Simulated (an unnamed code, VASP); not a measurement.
**Two plane-wave programs on GaSb**

```xyz
2
Lattice="-1.7102 2.5558 2.7388 1.7102 -2.5558 2.7388 1.7102 2.5558 -2.7388" Properties=species:S:1:pos:R:3 pbc="T T T"
Ga    0.0000    0.0000    0.0000
Sb    0.0000    0.0000    2.7388
```

Change from the starting cell: strain +e along x and -e along y +0.0400, strain +e along z and -e/2 along x and y -0.0500.

Alike in both runs: task single point; functional PBE; k mesh 16 × 16 × 16; occupations gaussian, width 0.15 eV; no spin polarisation.

```csv
,VASP,unnamed code
version,VASP 6.6.1,unnamed code
potentials or method,"VASP PAW PBE potentials, release 64 (Ga_d, Sb)","scalar-relativistic, plane waves, PAW"
plane-wave cutoff (eV),520,420
valence electrons in the cell,18,28
```

VASP gave:

- gap on the k mesh at the Fermi level (eV): none
- pressure (GPa): 1.1
- traceless stress, the component that is largest in VASP (GPa): 6.48

**Question.** Estimate the unnamed code's values.

**Answer.** gap on the k mesh at the Fermi level (eV): none; pressure (GPa): 1.0; traceless stress, the component that is largest in VASP (GPa): 6.43.

A gap of «none» marks a metal or a gap that the smearing closes. VASP's potentials hold 18 valence electrons a cell and the unnamed code's 28, so a difference there can come from the potentials and not from the codes.

Neither program's run includes spin-orbit coupling.

Time and hardware:

|  | VASP | unnamed code |
| --- | --- | --- |
| wall time | not given | 15 s |
| run on | 1 core | 2 threads |
| processor | Intel Xeon 8259CL | Intel Xeon Platinum 8488C (Sapphire Rapids) |
| launch command | `mpirun -np 1 vasp_std > vasp.out` | `dft run input.yaml --threads 2 --pin off --max-ram 4096MiB --backend cpu --events-out ev --progress --plain --runs-dir out` |

Each time is that of a single run on a shared host, so it is rough. A run may also have computed things that aren't shown. The unnamed code was a development build.
